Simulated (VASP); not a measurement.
# Hf (Fm-3m) in VASP: a series of runs

Hf is run at these levels: PBEsol; tasks: single point, relaxation of volume and atoms at fixed shape.

All numbers are computed with VASP 6.6.1; they aren't measurements. Logs are shortened: lines on timing, memory, paths and dates and some standing lists are left out, and cuts for length are marked.

### 1 The cell of the first run

The structure is cubic, space group Fm-3m (No. 225). Conventional cell: a = 4.401 Å, b = 4.401 Å, c = 4.401 Å, α = 90.00°, β = 90.00°, γ = 90.00°. Hf (site symmetry m-3m) has 12 Hf at 3.11 Å within 4.1 Å.

This isn't the form of Hf at room conditions, which is hcp.

### 2 Single point, PBEsol

Input file INCAR:

```
PREC = Accurate
ENCUT = 520
EDIFF = 1E-6
ISMEAR = 1
SIGMA = 0.1
LREAL = F
LASPH = T
NELM = 100
ALGO = Normal
ISIF = 2
LWAVE = F
LCHARG = F
GGA = PS
NBANDS = 28
```

Input file KPOINTS:

```
Automatic mesh
0
Gamma
  5 5 5
```

Input file POSCAR:

```
Hf
1.0
    4.4014465074      0.0000000000      0.0000000000
    0.0000000000      4.4014465074      0.0000000000
    0.0000000000      0.0000000000      4.4014465074
Hf
4
Direct
    0.0000000000      0.0000000000      0.0000000000
    0.0000000000      0.5000000000      0.5000000000
    0.5000000000      0.0000000000      0.5000000000
    0.5000000000      0.5000000000      0.0000000000
```

Potentials or basis: VASP PAW PBE potentials, release 64 (Hf_pv).

Started as:

```sh
$ cat potpaw_PBE.64/Hf_pv/POTCAR > POTCAR
$ mpirun -np 1 vasp_std > vasp.out
```

OUTCAR:

```text
PREC = Accurate
   ENCUT = 520
   EDIFF = 1E-6
   ISMEAR = 1
   LREAL = F
   LASPH = T
   NELM = 100
   ISIF = 2
   GGA = PS

 ion  position               nearest neighbor table
   1  0.000  0.000  0.000-   2 3.11   3 3.11   4 3.11   2 3.11   3 3.11   2 3.11   4 3.11   2 3.11
                             3 3.11   4 3.11   3 3.11   4 3.11
   2  0.000  0.500  0.500-   1 3.11   3 3.11   4 3.11   1 3.11   4 3.11   1 3.11   3 3.11   1 3.11
                             3 3.11   4 3.11   4 3.11   3 3.11
   3  0.500  0.000  0.500-   1 3.11   2 3.11   4 3.11   1 3.11   4 3.11   2 3.11   4 3.11   4 3.11
                             1 3.11   2 3.11   1 3.11   2 3.11
   4  0.500  0.500  0.000-   1 3.11   2 3.11   3 3.11   2 3.11   3 3.11   1 3.11   3 3.11   3 3.11
                             1 3.11   2 3.11   2 3.11   1 3.11

  LATTYP: Found a simple cubic cell.
 ALAT       =     4.4014465074

  Lattice vectors:

 A1 = (   4.4014465074,   0.0000000000,   0.0000000000)
 A2 = (   0.0000000000,   4.4014465074,   0.0000000000)
 A3 = (   0.0000000000,   0.0000000000,   4.4014465074)

Analysis of symmetry for initial positions (statically):
=====================================================================
 Subroutine PRICEL returns following result:

  LATTYP: Found a face centered cubic cell.
 ALAT       =     4.4014465074

  Lattice vectors:

 A1 = (   2.2007232537,  -2.2007232537,   0.0000000000)
 A2 = (   2.2007232537,   0.0000000000,   2.2007232537)
 A3 = (   0.0000000000,  -2.2007232537,   2.2007232537)

   4 primitive cells build up your supercell.

 Routine SETGRP: Setting up the symmetry group for a
 simple cubic supercell.

 Subroutine GETGRP returns: Found 48 space group operations
 (whereof 48 operations were pure point group operations)
 out of a pool of 48 trial point group operations.

The static configuration has the point symmetry O_h .

Analysis of symmetry for dynamics (positions and initial velocities):
=====================================================================
 Subroutine PRICEL returns following result:

  LATTYP: Found a face centered cubic cell.
 ALAT       =     4.4014465074

  Lattice vectors:

 A1 = (   2.2007232537,  -2.2007232537,   0.0000000000)
 A2 = (   2.2007232537,   0.0000000000,   2.2007232537)
 A3 = (   0.0000000000,  -2.2007232537,   2.2007232537)

   4 primitive cells build up your supercell.

 Routine SETGRP: Setting up the symmetry group for a
 simple cubic supercell.

 Subroutine GETGRP returns: Found 48 space group operations
 (whereof 48 operations were pure point group operations)
 out of a pool of 48 trial point group operations.

The dynamic configuration has the point symmetry O_h .

 Subroutine INISYM returns: Found 48 space group operations
 (whereof 48 operations are pure point group operations),
 and found     4 'primitive' translations

----------------------------------------------------------------------------------------

                                     Primitive cell

  volume of cell :      21.3170

  direct lattice vectors                    reciprocal lattice vectors
     2.200723254 -2.200723254  0.000000000     0.227198036 -0.227198036 -0.227198036
     2.200723254  0.000000000  2.200723254     0.227198036  0.227198036  0.227198036
     0.000000000 -2.200723254  2.200723254    -0.227198036 -0.227198036  0.227198036

  length of vectors
     3.112292672  3.112292672  3.112292672     0.393518541  0.393518541  0.393518541

  position of ions in fractional coordinates (direct lattice)
     0.000000000  0.000000000  0.000000000

  ion indices of the primitive-cell ions
   primitive index   ion index
                 1           1

----------------------------------------------------------------------------------------

 KPOINTS: Automatic mesh

Automatic generation of k-mesh.
 Grid dimensions read from file:
 generate k-points for:    5    5    5

 Generating k-lattice:

  Cartesian coordinates                     Fractional coordinates (reciprocal lattice)
     0.045439607  0.000000000  0.000000000     0.200000000  0.000000000  0.000000000
     0.000000000  0.045439607  0.000000000     0.000000000  0.200000000  0.000000000
     0.000000000  0.000000000  0.045439607     0.000000000  0.000000000  0.200000000

  Length of vectors
     0.045439607  0.045439607  0.045439607

  Shift w.r.t. Gamma in fractional coordinates (k-lattice)
     0.000000000  0.000000000  0.000000000

 Subroutine IBZKPT returns following result:
 ===========================================

 Found     10 irreducible k-points:

 Following reciprocal coordinates:
            Coordinates               Weight
  0.000000  0.000000  0.000000      1.000000
  0.200000  0.000000  0.000000      6.000000
  0.400000  0.000000  0.000000      6.000000
  0.200000  0.200000  0.000000     12.000000
  0.400000  0.200000  0.000000     24.000000
  0.400000  0.400000  0.000000     12.000000
  0.200000  0.200000  0.200000      8.000000
  0.400000  0.200000  0.200000     24.000000
  0.400000  0.400000  0.200000     24.000000
  0.400000  0.400000  0.400000      8.000000
   k-points           NKPTS =     10   k-points in BZ     NKDIM =     10   number of bands    NBANDS=     28
   number of dos      NEDOS =    301   number of ions     NIONS =      4
   total plane-waves  NPLWV =  46656
   dimension x,y,z NGX =    36 NGY =   36 NGZ =   36
   dimension x,y,z NGXF=    72 NGYF=   72 NGZF=   72
   ions per type =               4
   NGX,Y,Z   is equivalent  to a cutoff of  13.60, 13.60, 13.60 a.u.
   NGXF,Y,Z  is equivalent  to a cutoff of  27.19, 27.19, 27.19 a.u.
 SYSTEM =  unknown system
   PREC   = accura    normal or accurate (medium, high low for compatibility)
   ISTART =      0    job   : 0-new  1-cont  2-samecut
   ICHARG =      2    charge: 1-file 2-atom 10-const
   ISPIN  =      1    spin polarized calculation?
   LNONCOLLINEAR =      F non collinear calculations
   LSORBIT =      F    spin-orbit coupling
   LASPH  =      T    aspherical Exc in radial PAW
   ENCUT  =  520.0 eV  38.22 Ry    6.18 a.u.   8.18  8.18  8.18*2*pi/ulx,y,z
   NELM   =    100;   NELMIN=  2; NELMDL= -5     # of ELM steps
   EDIFF  = 0.1E-05   stopping-criterion for ELM
   LREAL  =      F    real-space projection
   EDIFFG = 0.1E-04   stopping-criterion for IOM
   NSW    =      0    number of steps for IOM
   IBRION =     -1    ionic relax: 0-MD 1-quasi-New 2-CG
   NFREE  =      0    steps in history (QN), initial steepest desc. (CG)
   ISIF   =      2    stress and relaxation
   ISYM   =      2    0-nonsym 1-usesym 2-fastsym
   POTIM  = 0.5000    time-step for ionic-motion
   TEBEG  =    0.0;   TEEND  =   0.0 temperature during run
   PSTRESS=    0.0 pullay stress
   NELECT =      40.0000    total number of electrons
   NUPDOWN=      -1.0000    fix difference up-down
   EMIN   =  10.00;   EMAX   =-10.00  energy-range for DOS
   EFERMI =   0.00;   METHOD = LEGACY
   ISMEAR =     1;   SIGMA  =   0.10  broadening in eV -4-tet -1-fermi 0-gaus
   EFERMI_NEDOS =   21; number of points for ismear=-14 and -15
   IALGO  =     38    algorithm
   IMIX   =      4    mixing-type and parameters
     AMIX     =   0.40;   BMIX     =  1.00
     AMIX_MAG =   1.60;   BMIX_MAG =  1.00
  volume/ion in A,a.u.               =      21.32       143.85
  Fermi-wavevector in a.u.,A,eV,Ry     =   1.272036  2.403799 22.015255  1.618076
  Thomas-Fermi vector in A             =   2.404936
   LORBIT       =      0    0 simple, 1 ext, 2 COOP (PROOUT), +10 PAW based schemes
   GGA     = PS    functional components
   LHFCALC =     F    Hartree Fock is set to
   AEXX    =    0.0000 exact exchange contribution
   IVDW    =     0    specifies the selected vdW correction
   LEPSILON=     F    determine dielectric tensor
   LRPA    =     F    only Hartree local field effects (RPA)
 non-spin polarized calculation
 Methfessel and Paxton  Order N= 1 SIGMA  =   0.10
  energy-cutoff  :      520.00
  volume of cell :       85.27
 maximum number of plane-waves:      2312
 NGX is ok and might be reduce to    36

 number of electron      40.0000010 magnetization

 Free energy of the ion-electron system (eV)
  ---------------------------------------------------
  ext. energy  EPLUGINS =         0.00000000
  ---------------------------------------------------
  free energy    TOTEN  =       -41.79327517 eV

  energy without entropy =      -41.79858082  energy(sigma->0) =      -41.79504372

 E-fermi :   4.8847     XC(G=0): -11.6137

 val. band max:        4.8420901818   @ k =   0.4000   0.4000   0.0000
 cond. band min:       5.0563573704   @ k =   0.4000   0.4000   0.4000
 fundamental gap:      0.2142671886
 Fermi energy:         4.8846676431

 k-point     1 :       0.0000    0.0000    0.0000
  band No.  band energies     occupation
      1     -25.7544      2.00000
      2     -25.7544      2.00000
      3     -25.7544      2.00000
      4     -25.1990      2.00000
      5     -25.1990      2.00000
      6     -25.1990      2.00000
[... 20 lines left out ...]
     27       9.2965      0.00000
     28      11.5824      0.00000

 k-point     2 :       0.2000    0.0000    0.0000
  band No.  band energies     occupation
      1     -25.7035      2.00000
      2     -25.7035      2.00000
      3     -25.6779      2.00000
      4     -25.2543      2.00000
      5     -25.2543      2.00000
      6     -25.2040      2.00000
[... 20 lines left out ...]
     27       9.4758      0.00000
     28      10.0711      0.00000

 k-point     3 :       0.4000    0.0000    0.0000
  band No.  band energies     occupation
      1     -25.5683      2.00000
      2     -25.5683      2.00000
      3     -25.4689      2.00000
      4     -25.3968      2.00000
      5     -25.3968      2.00000
      6     -25.2123      2.00000
[... 182 lines left out ...]
      3     -25.6659      2.00000
      4     -25.5760      2.00000
      5     -25.2265      2.00000
      6     -25.1452      2.00000
[... 20 lines left out ...]
     27       7.0886      0.00000
     28       7.1616      0.00000

 k-point    10 :       0.4000    0.4000    0.4000
  band No.  band energies     occupation
      1     -25.7780      2.00000
      2     -25.7780      2.00000
      3     -25.7780      2.00000
      4     -25.7307      2.00000
      5     -25.0398      2.00000
      6     -25.0398      2.00000
[... 20 lines left out ...]
     27       6.4084     -0.00000
     28       6.4084     -0.00000

------------------------ aborting loop because EDIFF is reached ----------------------------------------

  FORCE on cell =-STRESS in cart. coord.  units (eV):
  Direction    XX          YY          ZZ          XY          YZ          ZX
  --------------------------------------------------------------------------------------
  -------------------------------------------------------------------------------------
  Total       -0.0946847     -0.0946847     -0.0946847     -0.0000000     -0.0000000      0.0000000
  in kB       -1.7791159     -1.7791159     -1.7791159     -0.0000000     -0.0000000      0.0000000
  external PRESSURE =      -1.7791159 kB  Pullay stress =       0.0000000 kB

 VOLUME and BASIS-vectors are now :
 -----------------------------------------------------------------------------
  energy-cutoff  :      520.00
  volume of cell :       85.27
      direct lattice vectors                 reciprocal lattice vectors
     4.401446507  0.000000000  0.000000000     0.227198036  0.000000000  0.000000000
     0.000000000  4.401446507  0.000000000     0.000000000  0.227198036  0.000000000
     0.000000000  0.000000000  4.401446507     0.000000000  0.000000000  0.227198036

 POSITION                                       TOTAL-FORCE (eV/Angst)
 -----------------------------------------------------------------------------------
      0.00000      0.00000      0.00000         0.000000      0.000000      0.000000
      0.00000      2.20072      2.20072         0.000000     -0.000000      0.000000
      2.20072      0.00000      2.20072         0.000000      0.000000     -0.000000
      2.20072      2.20072      0.00000        -0.000000      0.000000     -0.000000
 -----------------------------------------------------------------------------------
    total drift:                                0.000000      0.000000      0.000000

  FREE ENERGIE OF THE ION-ELECTRON SYSTEM (eV)
  ---------------------------------------------------
  free  energy   TOTEN  =       -41.7932751691 eV

  energy  without entropy=      -41.7985808239  energy(sigma->0) =      -41.79504372
```

Wall time 15 s (1 thread of AMD EPYC 9R45 (Zen 5), shared host); peak memory 0.17 GiB.

What came out:

```yaml
Free_energy: -41.7933 eV
Pressure: -0.2 GPa
Band_gap_on_the_k_mesh: zero (bands 20 and 21 overlap by 1.67 eV)
```

Levels at points of the mesh, in eV from the Fermi level:
| k point | band 15 | band 16 | band 17 | band 18 | band 19 | band 20 | band 21 | band 22 | band 23 | band 24 |
| --- | --- | --- | --- | --- | --- | --- | --- | --- | --- | --- |
| (0.00, 0.00, 0.00) | -3.43 | -3.43 | -2.27 | -2.27 | -2.27 | 1.45 | 1.45 | 1.45 | 2.85 | 2.85 |

Caveat: the PAW data sets were made with another functional, which shifts forces and pressure a little; spin-orbit coupling is left out, which moves the levels of the heavy elements.

(Continued in part 2 of 2.)

The gap in the log of VASP goes by the Fermi energy; the results here count the filled bands.